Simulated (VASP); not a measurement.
# Si3N4 (I-43d) in VASP: notebook, part 2 of 2

VASP 6.6.1.

## 4. Single point, PBEsol

This run uses another cell than the first one, of 9.61 Å³/atom.

Input file INCAR:

```
  PREC = Accurate
  ENCUT = 520
  EDIFF = 1E-7
  ISMEAR = 0
  SIGMA = 0.02
  LREAL = False
  LASPH = True
  NELM = 60
  ALGO = Normal
  ISIF = 2
  LWAVE = False
  LCHARG = True
  GGA = PS
  LELF = True
  LVHAR = True
  NBANDS = 45
```

Input file KPOINTS:

```
regular mesh
0
Gamma
  6 6 6
```

Input file POSCAR:

```
Si3N4
1.0
   -3.2275398336      3.2275398336      3.2275398336
    3.2275398336     -3.2275398336      3.2275398336
    3.2275398336      3.2275398336     -3.2275398336
Si N
6 8
Direct
    0.2500000000      0.1250000000      0.8750000000
    0.8750000000      0.2500000000      0.1250000000
    0.7500000000      0.3750000000      0.6250000000
    0.6250000000      0.7500000000      0.3750000000
    0.1250000000      0.8750000000      0.2500000000
    0.3750000000      0.6250000000      0.7500000000
    0.5616923873      0.5616923873      0.5616923873
    0.4383076127      0.5000000000      0.0000000000
    0.5000000000      0.0000000000      0.9383076127
    0.0000000000      0.4383076127      0.5000000000
    0.9383076127      0.5000000000      0.0000000000
    0.0616923873      0.0616923873      0.0616923873
    0.0000000000      0.9383076127      0.5000000000
    0.5000000000      0.0000000000      0.4383076127
```

Potentials or basis: VASP PAW PBE potentials, release 64 (Si, N).

Run with:

```console
cat potpaw_PBE.64/Si/POTCAR potpaw_PBE.64/N/POTCAR > POTCAR
mpirun -np 1 vasp_std > vasp.out
```

OUTCAR:

```text
PREC = Accurate
   ENCUT = 520
   EDIFF = 1E-7
   ISMEAR = 0
   LREAL = False
   LASPH = True
   NELM = 60
   ISIF = 2
   GGA = PS

 ion  position               nearest neighbor table
   1  0.250  0.125  0.875-   8 1.75   9 1.75  12 1.75  13 1.75   2 3.02   5 3.02   6 3.02   5 3.02
                             6 3.02   4 3.02   2 3.02   4 3.02
   2  0.875  0.250  0.125-   9 1.75  10 1.75  11 1.75  12 1.75   1 3.02   5 3.02   5 3.02   6 3.02
                             1 3.02   3 3.02   3 3.02   6 3.02
   3  0.750  0.375  0.625-   7 1.75  10 1.75  11 1.75  14 1.75   4 3.02   6 3.02   6 3.02   5 3.02
                             2 3.02   2 3.02   4 3.02   5 3.02
   4  0.625  0.750  0.375-   7 1.75   8 1.75  13 1.75  14 1.75   3 3.02   6 3.02   5 3.02   5 3.02
                             6 3.02   1 3.02   1 3.02   3 3.02
   5  0.125  0.875  0.250-  11 1.75  12 1.75  13 1.75  14 1.75   2 3.02   4 3.02   1 3.02   2 3.02
                             3 3.02   3 3.02   1 3.02   4 3.02
   6  0.375  0.625  0.750-   7 1.75   8 1.75   9 1.75  10 1.75   1 3.02   3 3.02   4 3.02   3 3.02
                             2 3.02   1 3.02   2 3.02   4 3.02
   7  0.562  0.562  0.562-   3 1.75   4 1.75   6 1.75
[... 973 lines left out ...]
  --------------------------------------------------------------------------------------
  -------------------------------------------------------------------------------------
  Total        0.1870813      0.1870813      0.1870813      0.0000000      0.0000000      0.0000000
  in kB        2.2287747      2.2287747      2.2287747      0.0000000      0.0000000      0.0000000
  external PRESSURE =       2.2287747 kB  Pullay stress =       0.0000000 kB

 VOLUME and BASIS-vectors are now :
 -----------------------------------------------------------------------------
  energy-cutoff  :      520.00
  volume of cell :      134.49
      direct lattice vectors                 reciprocal lattice vectors
    -3.227539834  3.227539834  3.227539834     0.000000000  0.154916756  0.154916756
     3.227539834 -3.227539834  3.227539834     0.154916756  0.000000000  0.154916756
     3.227539834  3.227539834 -3.227539834     0.154916756  0.154916756  0.000000000

 POSITION                                       TOTAL-FORCE (eV/Angst)
 -----------------------------------------------------------------------------------
      2.42065      3.22754     -1.61377        -0.000000      0.000000      0.000000
     -1.61377      2.42065      3.22754        -0.000000      0.000000      0.000000
      0.80688      3.22754      1.61377        -0.000000      0.000000      0.000000
      1.61377      0.80688      3.22754        -0.000000      0.000000      0.000000
      3.22754     -1.61377      2.42065        -0.000000      0.000000      0.000000
      3.22754      1.61377      0.80688        -0.000000      0.000000      0.000000
      1.81288      1.81288      1.81288        -0.003462     -0.003462     -0.003462
      0.19911     -0.19911      3.02843        -0.003462      0.003462      0.003462
      1.41466      4.64220     -1.41466         0.003462      0.003462     -0.003462
      3.02843      0.19911     -0.19911         0.003462     -0.003462      0.003462
     -1.41466      1.41466      4.64220        -0.003462      0.003462      0.003462
      0.19911      0.19911      0.19911        -0.003462     -0.003462     -0.003462
      4.64220     -1.41466      1.41466         0.003462     -0.003462      0.003462
     -0.19911      3.02843      0.19911         0.003462      0.003462     -0.003462
 -----------------------------------------------------------------------------------
    total drift:                                0.000000      0.000000      0.000000

  FREE ENERGIE OF THE ION-ELECTRON SYSTEM (eV)
  ---------------------------------------------------
  free  energy   TOTEN  =      -119.2107542982 eV

  energy  without entropy=     -119.2107542982  energy(sigma->0) =     -119.21075430
```

OSZICAR:

```text
N       E                     dE             d eps       ncg     rms          rms(c)
DAV:   1     0.251553152904E+03    0.25155E+03   -0.31394E+04  1440   0.132E+03
DAV:   2    -0.114431471771E+03   -0.36598E+03   -0.34797E+03  1797   0.276E+02
DAV:   3    -0.134403048922E+03   -0.19972E+02   -0.19837E+02  1840   0.663E+01
DAV:   4    -0.134658462218E+03   -0.25541E+00   -0.25477E+00  1824   0.807E+00
DAV:   5    -0.134662816434E+03   -0.43542E-02   -0.43515E-02  1790   0.975E-01    0.284E+01
DAV:   6    -0.119537035021E+03    0.15126E+02   -0.52810E+01  1736   0.288E+01    0.131E+01
DAV:   7    -0.119330159903E+03    0.20688E+00   -0.27239E+00  1849   0.674E+00    0.616E+00
DAV:   8    -0.119223227543E+03    0.10693E+00   -0.16286E-01  1718   0.197E+00    0.178E+00
DAV:   9    -0.119210250545E+03    0.12977E-01   -0.28032E-02  1795   0.790E-01    0.303E-01
DAV:  10    -0.119210763944E+03   -0.51340E-03   -0.19627E-03  1686   0.199E-01    0.103E-01
DAV:  11    -0.119210755060E+03    0.88831E-05   -0.23656E-04  1752   0.800E-02    0.328E-02
DAV:  12    -0.119210754112E+03    0.94888E-06   -0.68232E-06  1726   0.141E-02    0.101E-02
DAV:  13    -0.119210754276E+03   -0.16483E-06   -0.15277E-06  1763   0.583E-03    0.157E-03
DAV:  14    -0.119210754298E+03   -0.21791E-07   -0.93543E-08  1011   0.162E-03
   1 F= -.11921075E+03 E0= -.11921075E+03  d E =-.203258E-11
```

Wall time 64 s (1 thread of AMD EPYC 9R45 (Zen 5), shared host); peak memory 0.25 GiB.

Results:

```
Free energy            : -119.2108 eV
Pressure               : 0.2 GPa
Largest force          : 0.006 eV/Å
Band gap on the k mesh : 3.97 eV (least direct gap 4.14 eV)
```

Forces on the atoms (eV/Å):
```
Si   0.000  0.000  0.000
Si   0.000  0.000  0.000
Si   0.000  0.000  0.000
Si   0.000  0.000  0.000
Si   0.000  0.000  0.000
Si   0.000  0.000  0.000
N   -0.003 -0.003 -0.003
N   -0.003  0.003  0.003
N    0.003  0.003 -0.003
N    0.003 -0.003  0.003
N   -0.003  0.003  0.003
N   -0.003 -0.003 -0.003
N    0.003 -0.003  0.003
N    0.003  0.003 -0.003
```

Caveat: the PAW data sets were made with another functional, which shifts forces and pressure a little.

## 5. Single point, PBEsol

This run uses another cell than the first one, of 9.69 Å³/atom.

Input file INCAR:

```
ALGO = Normal ; EDIFF = 1E-6
ENCUT = 520 ; GGA = PS
ISIF = 2 ; ISMEAR = 0
LASPH = True ; LCHARG = True
LELF = True ; LREAL = False
LVHAR = True ; LWAVE = False
NBANDS = 45 ; NELM = 100
PREC = Accurate ; SIGMA = 0.02
```

Input file KPOINTS:

```
k-points
0
Gamma
  6 6 6
```

Input file POSCAR:

```
Si3N4
1.0
   -3.2373500000      3.2373500000      3.2373500000
    3.2373500000     -3.2373500000      3.2373500000
    3.2373500000      3.2373500000     -3.2373500000
Si N
6 8
Direct
    0.2500000000      0.1250000000      0.8750000000
    0.8750000000      0.2500000000      0.1250000000
    0.7500000000      0.3750000000      0.6250000000
    0.6250000000      0.7500000000      0.3750000000
    0.1250000000      0.8750000000      0.2500000000
    0.3750000000      0.6250000000      0.7500000000
    0.5628000000      0.5628000000      0.5628000000
    0.4372000000      0.5000000000      0.0000000000
    0.5000000000      0.0000000000      0.9372000000
    0.0000000000      0.4372000000      0.5000000000
    0.9372000000      0.5000000000      0.0000000000
    0.0628000000      0.0628000000      0.0628000000
    0.0000000000      0.9372000000      0.5000000000
    0.5000000000      0.0000000000      0.4372000000
```

Potentials or basis: VASP PAW PBE potentials, release 64 (Si, N).

Run with:

```console
cat potpaw_PBE.64/Si/POTCAR potpaw_PBE.64/N/POTCAR > POTCAR
mpirun -np 1 vasp_std > vasp.out
```

OUTCAR:

```text
EDIFF = 1E-6
   ENCUT = 520
   GGA = PS
   ISIF = 2
   ISMEAR = 0
   LASPH = True
   LREAL = False
   NELM = 100
   PREC = Accurate

 ion  position               nearest neighbor table
   1  0.250  0.125  0.875-  12 1.75   9 1.75   8 1.75  13 1.75   4 3.03   6 3.03   2 3.03   5 3.03
                             6 3.03   4 3.03   2 3.03   5 3.03
   2  0.875  0.250  0.125-  10 1.75  11 1.75  12 1.75   9 1.75   5 3.03   6 3.03   1 3.03   6 3.03
                             3 3.03   1 3.03   3 3.03   5 3.03
   3  0.750  0.375  0.625-   7 1.75  10 1.75  11 1.75  14 1.75   6 3.03   5 3.03   4 3.03   5 3.03
                             2 3.03   2 3.03   4 3.03   6 3.03
   4  0.625  0.750  0.375-   7 1.75   8 1.75  13 1.75  14 1.75   3 3.03   5 3.03   1 3.03   6 3.03
                             1 3.03   5 3.03   6 3.03   3 3.03
   5  0.125  0.875  0.250-  11 1.75  12 1.75  13 1.75  14 1.75   1 3.03   4 3.03   3 3.03   2 3.03
                             3 3.03   4 3.03   1 3.03   2 3.03
   6  0.375  0.625  0.750-  10 1.75   8 1.75   9 1.75   7 1.75   4 3.03   1 3.03   2 3.03   1 3.03
                             3 3.03   2 3.03   4 3.03   3 3.03
   7  0.563  0.563  0.563-   4 1.75   3 1.75   6 1.75
   8  0.437  0.500  0.000-   1 1.75   4 1.75   6 1.75
   9  0.500  0.000  0.937-   1 1.75   6 1.75   2 1.75
  10  0.000  0.437  0.500-   6 1.75   3 1.75   2 1.75
  11  0.937  0.500  0.000-   5 1.75   3 1.75   2 1.75
  12  0.063  0.063  0.063-   1 1.75   2 1.75   5 1.75
  13  0.000  0.937  0.500-   1 1.75   4 1.75   5 1.75
  14  0.500  0.000  0.437-   4 1.75   5 1.75   3 1.75

  LATTYP: Found a body centered cubic cell.
 ALAT       =     6.4747000000

  Lattice vectors:

 A1 = (  -3.2373500000,   3.2373500000,   3.2373500000)
 A2 = (   3.2373500000,  -3.2373500000,   3.2373500000)
 A3 = (   3.2373500000,   3.2373500000,  -3.2373500000)
[... 173 lines left out ...]
   LEPSILON=     F    determine dielectric tensor
   LRPA    =     F    only Hartree local field effects (RPA)
 non-spin polarized calculation
 Gauss-broadening in eV      SIGMA  =   0.02
  energy-cutoff  :      520.00
  volume of cell :      135.72
 maximum number of plane-waves:      3675
 NGX is ok and might be reduce to    42

 number of electron      64.0000001 magnetization

 Free energy of the ion-electron system (eV)
  ---------------------------------------------------
  ext. energy  EPLUGINS =         0.00000000
  ---------------------------------------------------
  free energy    TOTEN  =      -119.20415043 eV

  energy without entropy =     -119.20415043  energy(sigma->0) =     -119.20415043

 E-fermi :   7.7665     XC(G=0): -11.5854

 val. band max:        7.6206030744   @ k =   0.3333   0.3333   0.0000
 cond. band min:      11.5567578486   @ k =  -0.1667   0.1667   0.1667
 fundamental gap:      3.9361547742
 Fermi energy:         7.7664957201

 k-point     1 :       0.0000    0.0000    0.0000
  band No.  band energies     occupation
      1     -10.5505      2.00000
      2      -7.6321      2.00000
      3      -7.6321      2.00000
      4      -7.6321      2.00000
      5      -7.1186      2.00000
      6      -7.1186      2.00000
[... 741 lines left out ...]
     43      16.0935      0.00000
     44      16.0935      0.00000
 [bands above 44 left out]

------------------------ aborting loop because EDIFF is reached ----------------------------------------

  FORCE on cell =-STRESS in cart. coord.  units (eV):
  Direction    XX          YY          ZZ          XY          YZ          ZX
  --------------------------------------------------------------------------------------
  -------------------------------------------------------------------------------------
  Total       -1.7534135     -1.7534135     -1.7534135      0.0000000     -0.0000000      0.0000000
  in kB      -20.6997921    -20.6997921    -20.6997921      0.0000000     -0.0000000      0.0000000
  external PRESSURE =     -20.6997921 kB  Pullay stress =       0.0000000 kB

 VOLUME and BASIS-vectors are now :
 -----------------------------------------------------------------------------
  energy-cutoff  :      520.00
  volume of cell :      135.72
      direct lattice vectors                 reciprocal lattice vectors
    -3.237350000  3.237350000  3.237350000     0.000000000  0.154447310  0.154447310
     3.237350000 -3.237350000  3.237350000     0.154447310  0.000000000  0.154447310
     3.237350000  3.237350000 -3.237350000     0.154447310  0.154447310  0.000000000

 POSITION                                       TOTAL-FORCE (eV/Angst)
 -----------------------------------------------------------------------------------
      2.42801      3.23735     -1.61868        -0.000000     -0.000000      0.000000
     -1.61868      2.42801      3.23735         0.000000     -0.000000      0.000000
      0.80934      3.23735      1.61868        -0.000000     -0.000000      0.000000
      1.61868      0.80934      3.23735         0.000000     -0.000000      0.000000
      3.23735     -1.61868      2.42801         0.000000     -0.000000      0.000000
      3.23735      1.61868      0.80934         0.000000     -0.000000      0.000000
      1.82198      1.82198      1.82198        -0.009468     -0.009468     -0.009468
      0.20331     -0.20331      3.03404        -0.009468      0.009468      0.009468
      1.41537      4.65272     -1.41537         0.009468      0.009468     -0.009468
      3.03404      0.20331     -0.20331         0.009468     -0.009468      0.009468
     -1.41537      1.41537      4.65272        -0.009468      0.009468      0.009468
      0.20331      0.20331      0.20331        -0.009468     -0.009468     -0.009468
      4.65272     -1.41537      1.41537         0.009468     -0.009468      0.009468
     -0.20331      3.03404      0.20331         0.009468      0.009468     -0.009468
 -----------------------------------------------------------------------------------
    total drift:                                0.000001      0.000001      0.000001

  FREE ENERGIE OF THE ION-ELECTRON SYSTEM (eV)
  ---------------------------------------------------
  free  energy   TOTEN  =      -119.2041504270 eV

  energy  without entropy=     -119.2041504270  energy(sigma->0) =     -119.20415043
```

OSZICAR:

```text
N       E                     dE             d eps       ncg     rms          rms(c)
DAV:   1     0.248070845295E+03    0.24807E+03   -0.31217E+04  1440   0.132E+03
DAV:   2    -0.114654677153E+03   -0.36273E+03   -0.34540E+03  1871   0.272E+02
DAV:   3    -0.134279768585E+03   -0.19625E+02   -0.19497E+02  1832   0.657E+01
DAV:   4    -0.134521802159E+03   -0.24203E+00   -0.24149E+00  1824   0.792E+00
DAV:   5    -0.134526092755E+03   -0.42906E-02   -0.42866E-02  1742   0.991E-01    0.282E+01
DAV:   6    -0.119518903385E+03    0.15007E+02   -0.52857E+01  1728   0.288E+01    0.129E+01
DAV:   7    -0.119323168252E+03    0.19574E+00   -0.26343E+00  1825   0.665E+00    0.611E+00
DAV:   8    -0.119216458650E+03    0.10671E+00   -0.15530E-01  1739   0.194E+00    0.176E+00
DAV:   9    -0.119203633085E+03    0.12826E-01   -0.26654E-02  1795   0.774E-01    0.304E-01
DAV:  10    -0.119204170366E+03   -0.53728E-03   -0.20144E-03  1723   0.199E-01    0.102E-01
DAV:  11    -0.119204151208E+03    0.19158E-04   -0.26919E-04  1720   0.827E-02    0.317E-02
DAV:  12    -0.119204150427E+03    0.78064E-06   -0.75572E-06  1768   0.149E-02
   1 F= -.11920415E+03 E0= -.11920415E+03  d E =-.324762E-26
```

It took 57 s on 1 thread of AMD EPYC 9R45 (Zen 5), shared host; peak memory 0.25 GiB.

What came out:

```
Free energy            : -119.2042 eV
Pressure               : -2.1 GPa
Largest force          : 0.016 eV/Å
Band gap on the k mesh : 3.94 eV (least direct gap 4.12 eV)
```

Forces in eV/Å, atoms in the order of the input:
```
Si   0.000  0.000  0.000
Si   0.000  0.000  0.000
Si   0.000  0.000  0.000
Si   0.000  0.000  0.000
Si   0.000  0.000  0.000
Si   0.000  0.000  0.000
N   -0.009 -0.009 -0.009
N   -0.009  0.009  0.009
N    0.009  0.009 -0.009
N    0.009 -0.009  0.009
N   -0.009  0.009  0.009
N   -0.009 -0.009 -0.009
N    0.009 -0.009  0.009
N    0.009  0.009 -0.009
```

Levels at points of the mesh, in eV from the valence-band top:
| k point | band 30 | band 31 | band 32 | band 33 | band 34 | band 35 |
| --- | --- | --- | --- | --- | --- | --- |
| (0.00, 0.00, 0.00) | -0.17 | -0.17 | -0.07 | 4.48 | 4.48 | 4.57 |
| (0.50, 0.00, 0.00) | -1.30 | -0.02 | -0.02 | 4.82 | 4.82 | 5.85 |
| (0.50, 0.50, 0.50) | -1.94 | -1.22 | -1.22 | 5.25 | 5.25 | 5.25 |

Caveat: the PAW data sets were made with another functional, which shifts forces and pressure a little.

## 6. Summary

| cell | gap on the mesh (eV) | pressure (GPa) | largest force (eV/Å) |
| --- | --- | --- | --- |
| a = 5.534 Å, angles 109.5°, 14 atoms, atomic positions A | 4.03 | 8.6 | - |
| a = 5.590 Å, angles 109.5°, 14 atoms, atomic positions B | 3.97 | 0.2 | 0.01 |
| a = 5.607 Å, angles 109.5°, 14 atoms, atomic positions C | 3.94 | -2.1 | 0.02 |

Alike in all rows: task single point; level PBEsol; potentials or basis VASP PAW PBE potentials, release 64 (Si, N); no spin polarisation; k mesh 6 × 6 × 6; cutoff (eV) 520; smearing gaussian 0.02 eV.

Caveats: the PAW data sets were made with another functional, which shifts forces and pressure a little; the cell stands under pressure (at least some runs).

Absolute energies hang on the potentials; compare differences alone.
